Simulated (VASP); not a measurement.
Wanted: the native input for a VASP 6.6.1 run.

```
Task                   : single point
Functional             : LDA
Potentials or basis    : VASP PAW LDA potentials, release 64 (Ti_sv, Al)
Cutoff                 : 520 eV
k mesh                 : 21 × 21 × 12
Occupations            : gaussian, width 0.15 eV
Spin                   : collinear spin
Starting moments       : [0.5, 0.0] μB
Fixed moment           : 0.5 μB
Dipole correction      : no
Further INCAR settings : ALGO = Normal; EDIFF = 1e-07; NBANDS = 18
```

The structure of TiAl lies in POSCAR:

```
TiAl
1.0
    2.6946785905      0.0000000000      0.0000000000
   -1.3473392953      2.3336601144      0.0000000000
    0.0000000000      0.0000000000      4.3985304247
Ti Al
1 1
Direct
    0.0000000000      0.0000000000      0.0000000000
    0.3333333333      0.6666666667      0.5000000000
```

These files were run (other wordings do the same):

INCAR

```
ALGO = Normal
EDIFF = 1E-7
ENCUT = 520
ISIF = 2
ISMEAR = 0
ISPIN = 2
LASPH = True
LCHARG = False
LMAXMIX = 4
LORBIT = 11
LREAL = False
LWAVE = False
MAGMOM = 0.5 0
NBANDS = 18
NELM = 150
NUPDOWN = 0.5
PREC = Accurate
SIGMA = 0.15
```

KPOINTS

```
k-points
0
Gamma
  21 21 12
```

Potentials or basis: VASP PAW LDA potentials, release 64 (Ti_sv, Al).

Launch:

```console
$ cat potpaw_LDA.64/Ti_sv/POTCAR potpaw_LDA.64/Al/POTCAR > POTCAR
$ mpirun -np 1 vasp_std > vasp.out
```

It gave:

```
Pressure                                              : 19.5 GPa
Net moment                                            : 0.50 μB per cell
Site moments                                          : Ti +0.29; Al +0.02 μB
Valence electrons inside the program's atomic spheres : Ti 10.54; Al 0.91
```

Caveat: the cell stands under pressure; the total moment is fixed, so each spin has its own Fermi level and the state may be an excited one.

It took 2 min on 1 thread of Intel(R) Xeon(R) 6975P-C (Granite Rapids), with other jobs on the host, peak memory 0.33 GiB.
